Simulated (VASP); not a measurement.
Set up this calculation in VASP 6.6.1, as the native input.

| Item | Value |
| --- | --- |
| Task | single point |
| Functional | r2SCAN |
| Potentials or basis | VASP PAW PBE potentials, release 64 (O, Mg, S) |
| Cutoff | 660 eV |
| k mesh | 6 × 6 × 4 |
| Occupations | gaussian, width 0.01 eV |
| Spin | no spin polarisation |
| Dipole correction | no |
| Further INCAR settings | ALGO = Normal; EDIFF = 1e-06; NBANDS = 16 |

Crystal: Mg2SO.

```xyz
4
Lattice="3.4752 0.0000 0.0000 0.0000 3.4752 0.0000 0.0000 0.0000 4.8545" Properties=species:S:1:pos:R:3 pbc="T T T"
O     0.0000    0.0000    0.0000
Mg    0.0000    0.0000    2.4272
Mg    1.7376    1.7376    0.0000
S     1.7376    1.7376    2.4272
```

These files were run (other wordings do the same):

POSCAR

```
Mg2SO
1.0
    3.4752421676      0.0000000000      0.0000000000
    0.0000000000      3.4752421676      0.0000000000
    0.0000000000      0.0000000000      4.8544976512
O Mg S
1 2 1
Direct
    0.0000000000      0.0000000000      0.0000000000
    0.0000000000      0.0000000000      0.5000000000
    0.5000000000      0.5000000000      0.0000000000
    0.5000000000      0.5000000000      0.5000000000
```

INCAR.step1

```
SYSTEM = Mg2SO
PREC = Accurate ; ENCUT = 660
ISMEAR = 0 ; SIGMA = 0.01
LREAL = .FALSE. ; LASPH = .TRUE.
NELM = 120 ; NBANDS = 16
GGA = PE ; ALGO = Normal
EDIFF = 1E-5 ; LWAVE = .TRUE.
LCHARG = .FALSE. ; GGA_COMPAT = .FALSE.
```

INCAR.step2

```
SYSTEM = Mg2SO
PREC = Accurate ; ENCUT = 660
EDIFF = 1E-6 ; ISMEAR = 0
SIGMA = 0.01 ; LREAL = .FALSE.
LASPH = .TRUE. ; NELM = 120
ALGO = Normal ; ISIF = 2
LWAVE = .FALSE. ; LCHARG = .FALSE.
METAGGA = R2SCAN ; LMIXTAU = .TRUE.
NBANDS = 16 ; ISTART = 1
GGA_COMPAT = .FALSE.
```

KPOINTS

```
regular mesh
0
G
  6 6 4
  0 0 0
```

Potentials or basis: VASP PAW PBE potentials, release 64 (O, Mg, S).

Run with:

```sh
$ cat potpaw_PBE.64/O/POTCAR potpaw_PBE.64/Mg/POTCAR potpaw_PBE.64/S/POTCAR > POTCAR
$ cp INCAR.step1 INCAR
$ mpirun -np 1 vasp_std > vasp.out
$ cp INCAR.step2 INCAR
$ mpirun -np 1 vasp_std > vasp.out
```

Results of the run:

```yaml
Pressure: -5.9 GPa
Band_gap_on_the_k_mesh: 3.59 eV
```

Caveat: the cell stands under tension; the PAW data sets were made with another functional, which shifts forces and pressure a little.

It took 2.6 min on 1 thread of Intel Xeon 8481C, with other jobs on the host, peak memory 0.22 GiB.
